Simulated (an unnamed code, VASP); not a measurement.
# One calculation of WSO, two programs

POSCAR

```
WSO
1.0
    3.0369495472      0.0000000000      0.0000000000
   -1.5184747736      2.6300754579      0.0000000000
    0.0000000000      0.0000000000     30.2124244000
W O S
1 1 1
Direct
    0.3333333333      0.6666666667      0.3030663944
    0.6666666667      0.3333333333      0.3408083913
    0.6666666667      0.3333333333      0.2497972892
```

Contents of INCAR.step1:

```
SYSTEM = WSO
PREC = Accurate
ENCUT = 1100
ISMEAR = 0
SIGMA = 0.01
LREAL = .FALSE.
LASPH = .TRUE.
NELM = 120
LDIPOL = .TRUE.
IDIPOL = 3
DIPOL = 0.5 0.5 0.298
NBANDS = 20
GGA = PE
ALGO = Normal
EDIFF = 1E-5
LWAVE = .TRUE.
LCHARG = .FALSE.
GGA_COMPAT = .FALSE.
NELMDL = -8
```

Contents of INCAR.step2:

```
SYSTEM = WSO
PREC = Accurate
ENCUT = 1100
EDIFF = 1E-6
ISMEAR = 0
SIGMA = 0.01
LREAL = .FALSE.
LASPH = .TRUE.
NELM = 120
ALGO = Normal
ISIF = 2
LWAVE = .FALSE.
LCHARG = .FALSE.
LDIPOL = .TRUE.
IDIPOL = 3
DIPOL = 0.5 0.5 0.298
METAGGA = R2SCAN
LMIXTAU = .TRUE.
NBANDS = 20
ISTART = 1
GGA_COMPAT = .FALSE.
```

The input KPOINTS:

```
Automatic mesh
0
G
  12 12 1
  0 0 0
```

Input for the unnamed code:

```yaml
crystal:
  lattice:
    - [3.0369495472, 0.0, 0.0]
    - [-1.5184747736, 2.6300754579, 0.0]
    - [0.0, 0.0, 30.2124244]
  atoms:
    - { symbol: W, position: [0.3333333333, 0.6666666667, 0.3030663944] }
    - { symbol: O, position: [0.6666666667, 0.3333333333, 0.3408083913] }
    - { symbol: S, position: [0.6666666667, 0.3333333333, 0.2497972892] }
  periodic: [true, true, false]
kpoints:
  mp_grid: { grid: [12, 12, 1] }
  band_path:
    path:
      - [0.0, 0.0, 0.0]
      - [0.5, 0.0, 0.0]
      - [0.3333333333, 0.3333333333, 0.0]
      - [0.05, 0.0, 0.0]
    npoints: 1
hamiltonian:
  xc: r2scan
scf:
  occupations: { method: fixed }
  n_extra_bands: 4
output:
  forces: true
  stress: true
  eigenvalues: true
```

Change from the starting cell: hydrostatic strain +1.5%.

Alike in both runs: task single point; functional r2SCAN; k mesh 12 × 12 × 1; no spin polarisation.

|  | VASP | unnamed code |
| --- | --- | --- |
| version | VASP 6.6.1 | unnamed code |
| potentials or method | VASP PAW PBE potentials, release 64 (W_sv, O_h, S) | plane waves, PAW |
| plane-wave cutoff (eV) | 1100 | 500 |
| occupations | gaussian, width 0.01 eV | fixed |
| valence electrons in the cell | 26 | 26 |

VASP gave:

| Item | Value |
| --- | --- |
| gap on the k mesh at the Fermi level (eV) | 1.32 |
| rms of the force components (eV/Å) | 0.081 |

**Question.** Estimate the unnamed code's values.

**Answer.** gap on the k mesh at the Fermi level (eV): 1.32; rms of the force components (eV/Å): 0.001.

VASP's potentials were made for PBE, not for r2SCAN. Atom by atom the forces differ by 0.082 eV/Å (rms over components).

Neither program's run includes spin-orbit coupling.

Run times:

- unnamed code: 8.2 s of wall time on 4 threads of an Arm Neoverse V1, started by `dft run input.yaml --threads 4 --pin off --max-ram 5529MiB --backend cpu --events-out ev --progress --plain --runs-dir out`.

Each time is that of a single run on a shared host, so it is rough. A time includes anything else that the run computed. The unnamed code was a development build. These times show the scale of the cost.
